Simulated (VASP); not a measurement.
# Ti (Fmmm) in VASP: a series of runs

The runs below take Ti through single point, with PBE.

Everything below comes from runs of VASP 6.6.1. Logs are shortened: lines on timing, memory, paths and dates and some standing lists are left out, and cuts for length are marked.

### 1 The cell of the first run

The structure is orthorhombic, space group Fmmm (No. 69). The conventional cell has a = 3.920 Å, b = 4.112 Å, c = 4.208 Å, α = 90.00°, β = 90.00°, γ = 90.00°. Ti (site symmetry mmm) has 12 Ti at 2.84 to 2.94 Å within 3.7 Å.

### 2 Single point, PBE (normal strain along x -0.0467, normal strain along y +0.0233)

File INCAR:

```
SYSTEM = Ti
ALGO = Fast ; EDIFF = 1E-7
ENCUT = 520 ; GGA = PE
ISIF = 2 ; ISMEAR = 0
LASPH = .TRUE. ; LCHARG = .TRUE.
LELF = .TRUE. ; LREAL = .FALSE.
LVHAR = .TRUE. ; LWAVE = .FALSE.
NBANDS = 12 ; NELM = 100
PREC = Accurate ; SIGMA = 0.15
```

File KPOINTS:

```
k-points
0
G
  18 18 18
  0 0 0
```

File POSCAR:

```
Ti
1.0
    0.0000000000      2.1037599532      2.0558584513
    1.9598498616      0.0000000000      2.0558584513
    1.9598498616      2.1037599532      0.0000000000
Ti
1
Direct
    0.0000000000      0.0000000000      0.0000000000
```

Potentials or basis: VASP PAW PBE potentials, release 64 (Ti_sv).

Run with:

```bash
$ cat potpaw_PBE.64/Ti_sv/POTCAR > POTCAR
$ mpirun -np 1 vasp_std > vasp.out
```

OUTCAR:

```text
SYSTEM = Ti
   EDIFF = 1E-7
   ENCUT = 520
   GGA = PE
   ISIF = 2
   ISMEAR = 0
   LASPH = .TRUE.
   LREAL = .FALSE.
   NELM = 100
   PREC = Accurate

 ion  position               nearest neighbor table
   1  0.000  0.000  0.000-

  LATTYP: Found a face centered orthorhombic cell.
 ALAT       =     3.9196997232
 B/A-ratio  =     1.0489877269
 C/A-ratio  =     1.0734291409

  Lattice vectors:

 A1 = (   0.0000000000,   2.1037599532,  -2.0558584513)
 A2 = (   1.9598498616,   2.1037599532,   0.0000000000)
 A3 = (   1.9598498616,   0.0000000000,  -2.0558584513)

Analysis of symmetry for initial positions (statically):
=====================================================================
 Subroutine PRICEL returns:
 Original cell was already a primitive cell.

 Routine SETGRP: Setting up the symmetry group for a
 face centered orthorhombic supercell.

 Subroutine GETGRP returns: Found  8 space group operations
 (whereof  8 operations were pure point group operations)
 out of a pool of  8 trial point group operations.

The static configuration has the point symmetry D_2h.

Analysis of symmetry for dynamics (positions and initial velocities):
=====================================================================
 Subroutine PRICEL returns:
 Original cell was already a primitive cell.

 Routine SETGRP: Setting up the symmetry group for a
 face centered orthorhombic supercell.

 Subroutine GETGRP returns: Found  8 space group operations
 (whereof  8 operations were pure point group operations)
 out of a pool of  8 trial point group operations.

The dynamic configuration has the point symmetry D_2h.

 Subroutine INISYM returns: Found  8 space group operations
 (whereof  8 operations are pure point group operations),
 and found     1 'primitive' translations

----------------------------------------------------------------------------------------

                                     Primitive cell

  volume of cell :      16.9528

  direct lattice vectors                    reciprocal lattice vectors
     0.000000000  2.103759953  2.055858451    -0.255121583  0.237669701  0.243207405
     1.959849862  0.000000000  2.055858451     0.255121583 -0.237669701  0.243207405
     1.959849862  2.103759953  0.000000000     0.255121583  0.237669701 -0.243207405

  length of vectors
     2.941489404  2.840346009  2.875207370     0.425116162  0.425116162  0.425116162

  position of ions in fractional coordinates (direct lattice)
     0.000000000  0.000000000  0.000000000

  ion indices of the primitive-cell ions
   primitive index   ion index
                 1           1

----------------------------------------------------------------------------------------

 KPOINTS: k-points

Automatic generation of k-mesh.
 Grid dimensions read from file:
 generate k-points for:   18   18   18

 Generating k-lattice:

  Cartesian coordinates                     Fractional coordinates (reciprocal lattice)
    -0.014173421  0.013203872  0.013511523     0.055555556 -0.000000000 -0.000000000
     0.014173421 -0.013203872  0.013511523     0.000000000  0.055555556  0.000000000
     0.014173421  0.013203872 -0.013511523     0.000000000  0.000000000  0.055555556

  Length of vectors
     0.023617565  0.023617565  0.023617565

  Shift w.r.t. Gamma in fractional coordinates (k-lattice)
     0.000000000  0.000000000  0.000000000

 Subroutine IBZKPT returns following result:
 ===========================================

 Found    865 irreducible k-points:

 Following reciprocal coordinates:
            Coordinates               Weight
  0.000000  0.000000  0.000000      1.000000
  0.055556  0.000000  0.000000      8.000000
  0.111111  0.000000  0.000000      8.000000
  0.166667  0.000000  0.000000      8.000000
  0.222222  0.000000  0.000000      8.000000
  0.277778  0.000000  0.000000      8.000000
[... 16 lines left out ...]
 -0.277778  0.055556 -0.000000      8.000000
 -0.222222  0.055556 -0.000000      8.000000
 [... further k-points ...]
   k-points           NKPTS =    865   k-points in BZ     NKDIM =    865   number of bands    NBANDS=     12
   number of dos      NEDOS =    301   number of ions     NIONS =      1
   total plane-waves  NPLWV =  13824
   dimension x,y,z NGX =    24 NGY =   24 NGZ =   24
   dimension x,y,z NGXF=    48 NGYF=   48 NGZF=   48
   ions per type =               1
   NGX,Y,Z   is equivalent  to a cutoff of  13.56, 14.05, 13.88 a.u.
   NGXF,Y,Z  is equivalent  to a cutoff of  27.13, 28.09, 27.75 a.u.
 SYSTEM =  Ti
   PREC   = accura    normal or accurate (medium, high low for compatibility)
   ISTART =      0    job   : 0-new  1-cont  2-samecut
   ICHARG =      2    charge: 1-file 2-atom 10-const
   ISPIN  =      1    spin polarized calculation?
   LNONCOLLINEAR =      F non collinear calculations
   LSORBIT =      F    spin-orbit coupling
   LASPH  =      T    aspherical Exc in radial PAW
   ENCUT  =  520.0 eV  38.22 Ry    6.18 a.u.   5.47  5.28  5.35*2*pi/ulx,y,z
   NELM   =    100;   NELMIN=  2; NELMDL= -5     # of ELM steps
   EDIFF  = 0.1E-06   stopping-criterion for ELM
   LREAL  =      F    real-space projection
   EDIFFG = 0.1E-05   stopping-criterion for IOM
   NSW    =      0    number of steps for IOM
   IBRION =     -1    ionic relax: 0-MD 1-quasi-New 2-CG
   NFREE  =      0    steps in history (QN), initial steepest desc. (CG)
   ISIF   =      2    stress and relaxation
   ISYM   =      2    0-nonsym 1-usesym 2-fastsym
   POTIM  = 0.5000    time-step for ionic-motion
   TEBEG  =    0.0;   TEEND  =   0.0 temperature during run
   PSTRESS=    0.0 pullay stress
   NELECT =      12.0000    total number of electrons
   NUPDOWN=      -1.0000    fix difference up-down
   EMIN   =  10.00;   EMAX   =-10.00  energy-range for DOS
   EFERMI =   0.00;   METHOD = LEGACY
   ISMEAR =     0;   SIGMA  =   0.15  broadening in eV -4-tet -1-fermi 0-gaus
   EFERMI_NEDOS =   21; number of points for ismear=-14 and -15
   IALGO  =     68    algorithm
   IMIX   =      4    mixing-type and parameters
     AMIX     =   0.40;   BMIX     =  1.00
     AMIX_MAG =   1.60;   BMIX_MAG =  1.00
  volume/ion in A,a.u.               =      16.95       114.40
  Fermi-wavevector in a.u.,A,eV,Ry     =   1.458997  2.757105 28.962360  2.128673
  Thomas-Fermi vector in A             =   2.575616
   LORBIT       =      0    0 simple, 1 ext, 2 COOP (PROOUT), +10 PAW based schemes
   GGA     = PE    functional components
   LHFCALC =     F    Hartree Fock is set to
   AEXX    =    0.0000 exact exchange contribution
   IVDW    =     0    specifies the selected vdW correction
   LEPSILON=     F    determine dielectric tensor
   LRPA    =     F    only Hartree local field effects (RPA)
 non-spin polarized calculation
 RMM-DIIS sequential band-by-band and
 Gauss-broadening in eV      SIGMA  =   0.15
  energy-cutoff  :      520.00
  volume of cell :       16.95
 maximum number of plane-waves:       475
 NGX is ok and might be reduce to    24

 number of electron      12.0000003 magnetization

 Free energy of the ion-electron system (eV)
  ---------------------------------------------------
  ext. energy  EPLUGINS =         0.00000000
  ---------------------------------------------------
  free energy    TOTEN  =        -7.77953643 eV

  energy without entropy =       -7.75899247  energy(sigma->0) =       -7.76926445

 E-fermi :   8.4707     XC(G=0): -11.6128

 val. band max:        8.4704752290   @ k =  -0.2222   0.2778   0.0556
 cond. band min:       8.4743472389   @ k =   0.1111   0.2778   0.0556
 fundamental gap:      0.0038720098
 Fermi energy:         8.4707006679

 k-point     1 :       0.0000    0.0000    0.0000
  band No.  band energies     occupation
      1     -48.1886      2.00000
      2     -24.0239      2.00000
      3     -24.0182      2.00000
      4     -24.0125      2.00000
      5       2.3276      2.00000
      6       9.1355      0.00000
      7       9.3372      0.00000
      8       9.6911      0.00000
      9      10.7497      0.00000
     10      11.3126      0.00000
     11      23.9257      0.00000
     12      27.7056      0.00000

 k-point     2 :       0.0556    0.0000    0.0000
  band No.  band energies     occupation
      1     -48.1846      2.00000
      2     -24.0415      2.00000
      3     -24.0249      2.00000
      4     -24.0166      2.00000
      5       2.4302      2.00000
      6       9.1389      0.00000
      7       9.3429      0.00000
      8       9.6910      0.00000
      9      10.7327      0.00000
     10      11.2816      0.00000
     11      24.0121      0.00000
     12      27.3466      0.00000

 k-point     3 :       0.1111    0.0000    0.0000
  band No.  band energies     occupation
      1     -48.1730      2.00000
      2     -24.1058      2.00000
      3     -24.0360      2.00000
      4     -24.0225      2.00000
      5       2.7310      2.00000
      6       9.0709      0.00000
      7       9.3813      0.00000
      8       9.7333      0.00000
      9      10.7049      0.00000
     10      11.2048      0.00000
     11      24.1675      0.00000
     12      26.0857      0.00000
[... 286 lines left out ...]
 k-point    23 :      -0.2778    0.0556   -0.0000
  band No.  band energies     occupation
      1     -48.0993      2.00000
      2     -24.4907      2.00000
      3     -24.1152      2.00000
      4     -24.0581      2.00000
      5       4.7925      2.00000
      6       8.4189      1.37455
      7       9.2739      0.00000
      8       9.8539      0.00000
      9      11.1347      0.00000
     10      11.6300      0.00000
     11      20.4520      0.00000
     12      24.1536      0.00000

 k-point    24 :      -0.2222    0.0556   -0.0000
  band No.  band energies     occupation
      1     -48.1224      2.00000
      2     -24.3700      2.00000
      3     -24.0941      2.00000
      4     -24.0462      2.00000
      5       4.1255      2.00000
      6       8.5363      0.53601
      7       9.4116      0.00000
      8       9.9102      0.00000
      9      10.8646      0.00000
     10      11.3427      0.00000
     11      21.9677      0.00000
     12      24.5561      0.00000

 [... further k-points ...]
[... 5 lines left out ...]
  --------------------------------------------------------------------------------------
  -------------------------------------------------------------------------------------
  Total        0.4009078      0.1549707      0.2341723      0.0000000      0.0000000     -0.0000000
  in kB       37.8889756     14.6459686     22.1311505      0.0000000      0.0000000     -0.0000000
  external PRESSURE =      24.8886982 kB  Pullay stress =       0.0000000 kB

 VOLUME and BASIS-vectors are now :
 -----------------------------------------------------------------------------
  energy-cutoff  :      520.00
  volume of cell :       16.95
      direct lattice vectors                 reciprocal lattice vectors
     0.000000000  2.103759953  2.055858451    -0.255121583  0.237669701  0.243207405
     1.959849862  0.000000000  2.055858451     0.255121583 -0.237669701  0.243207405
     1.959849862  2.103759953  0.000000000     0.255121583  0.237669701 -0.243207405

 POSITION                                       TOTAL-FORCE (eV/Angst)
 -----------------------------------------------------------------------------------
      0.00000      0.00000      0.00000        -0.000000      0.000000      0.000000
 -----------------------------------------------------------------------------------
    total drift:                                0.000000      0.000000      0.000000

  FREE ENERGIE OF THE ION-ELECTRON SYSTEM (eV)
  ---------------------------------------------------
  free  energy   TOTEN  =        -7.7795364349 eV

  energy  without entropy=       -7.7589924733  energy(sigma->0) =       -7.76926445
```

Wall time 3.2 min (1 thread of Intel Xeon Platinum 8488C (Sapphire Rapids), shared host); peak memory 0.29 GiB.

Results:

| Quantity | Value |
| --- | --- |
| Free energy | -7.7795 eV |
| Pressure | 2.5 GPa |
| Band gap on the k mesh | zero (bands 6 and 7 overlap by 1.32 eV) |

Caveat: the cell differs from its parent crystal (normal strain along x -0.0467, normal strain along y +0.0233).

### 3 Single point, PBE (normal strain along x -0.0700, normal strain along y +0.0467)

File INCAR:

```
SYSTEM = Ti
  PREC = Accurate
  ENCUT = 520
  EDIFF = 1E-7
  ISMEAR = 0
  SIGMA = 0.15
  LREAL = .FALSE.
  LASPH = .TRUE.
  NELM = 100
  ALGO = Fast
  ISIF = 2
  LWAVE = .FALSE.
  LCHARG = .FALSE.
  GGA = PE
  NBANDS = 12
```

File KPOINTS:

```
regular mesh
0
G
  18 18 18
  0 0 0
```

File POSCAR:

```
Ti
1.0
    0.0000000000      2.1518670410      2.0558584513
    1.9119483597      0.0000000000      2.0558584513
    1.9119483597      2.1518670410      0.0000000000
Ti
1
Direct
    0.0000000000      0.0000000000      0.0000000000
```

Potentials or basis: VASP PAW PBE potentials, release 64 (Ti_sv).

Run with:

```bash
$ cat potpaw_PBE.64/Ti_sv/POTCAR > POTCAR
$ mpirun -np 1 vasp_std > vasp.out
```

Run time: 3 min. Hardware: 1 thread of Intel Xeon Platinum 8488C (Sapphire Rapids), shared host; peak memory 0.28 GiB.

Results (log left out):

| Item | Value |
| --- | --- |
| Free energy | -7.7716 eV |
| Pressure | 2.7 GPa |
| Band gap on the k mesh | zero (bands 6 and 7 overlap by 1.32 eV) |

Stress tensor (GPa, compression positive):
```
4.55 0.00 0.00
0.00 1.13 0.00
0.00 0.00 2.48
```

Levels at points of the mesh, in eV from the Fermi level:
```csv
k point,band 2,band 3,band 4,band 5,band 6,band 7,band 8,band 9,band 10,band 11
"(0.00, 0.00, 0.00)",-32.48,-32.46,-32.46,-6.13,0.52,0.94,1.44,2.08,3.00,15.60
"(0.50, 0.00, 0.00)",-33.20,-32.61,-32.50,-2.62,0.35,0.76,1.30,3.51,3.90,8.52
"(0.50, 0.50, 0.00)",-33.16,-32.78,-32.63,-2.64,-1.62,2.83,3.59,3.61,4.31,10.71
"(0.50, 0.00, 0.50)",-33.14,-32.69,-32.62,-2.66,-1.60,2.02,3.70,3.78,4.13,9.91
"(0.00, 0.50, 0.50)",-33.13,-32.84,-32.76,-2.59,-1.90,3.69,3.84,4.18,4.28,10.87
```

Caveat: the cell differs from its parent crystal (normal strain along x -0.0700, normal strain along y +0.0467).
